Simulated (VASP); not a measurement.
Wanted: the native input for a VASP 6.6.1 run.

| Item | Value |
| --- | --- |
| Task | single point |
| Functional | PBE |
| Potentials or basis | VASP PAW PBE potentials, release 64 (Ra_sv, Br) |
| Cutoff | 520 eV |
| k mesh | 6 × 6 × 4 |
| Occupations | gaussian, width 0.05 eV |
| Spin | no spin polarisation |
| Dipole correction | no |
| Further INCAR settings | ALGO = Normal; EDIFF = 1e-06; NBANDS = 19 |

The structure of RaBr2 lies in POSCAR:

```
RaBr2
1.0
    5.0298706133      0.0000000000      0.0000000000
   -2.5149353067      4.3559957289      0.0000000000
    0.0000000000      0.0000000000      8.1142252347
Ra Br
1 2
Direct
    0.0000000000      0.0000000000      0.0000000000
    0.3333333333      0.6666666667      0.2520000000
    0.6666666667      0.3333333333      0.7480000000
```

These files were run (other wordings do the same):

INCAR

```
SYSTEM = RaBr2
PREC     = Accurate       ! precision mode
ENCUT    = 520            ! plane-wave cutoff, eV
EDIFF    = 1E-6           ! SCF threshold, eV
ISMEAR   = 0              ! smearing method
SIGMA    = 0.05           ! smearing width, eV
LREAL    = .FALSE.        ! projectors in reciprocal space
LASPH    = .TRUE.         ! aspherical terms in the spheres
NELM     = 100            ! most SCF steps
ALGO     = Normal         ! electronic algorithm
ISIF     = 2              ! what is computed and relaxed
LWAVE    = .FALSE.        ! write WAVECAR
LCHARG   = .FALSE.        ! write CHGCAR
GGA      = PE             ! functional
NBANDS   = 19             ! bands
```

KPOINTS

```
Automatic mesh
0
G
  6 6 4
  0 0 0
```

Potentials or basis: VASP PAW PBE potentials, release 64 (Ra_sv, Br).

The run is started by

```sh
$ cat potpaw_PBE.64/Ra_sv/POTCAR potpaw_PBE.64/Br/POTCAR > POTCAR
$ mpirun -np 1 vasp_std > vasp.out
```

It gave:

```
Pressure               : -2.2 GPa
Largest force          : 0.913 eV/Å
Band gap on the k mesh : 3.89 eV
```

Caveat: spin-orbit coupling is left out, which moves the levels of the heavy elements; this functional lacks dispersion, which binds layers or chains, so the pressure and a relaxed spacing across them are unreliable.

It took 56 s on 1 thread of AMD EPYC 9R45 96-Core Processor (Zen 5), on a shared host, peak memory 0.32 GiB.
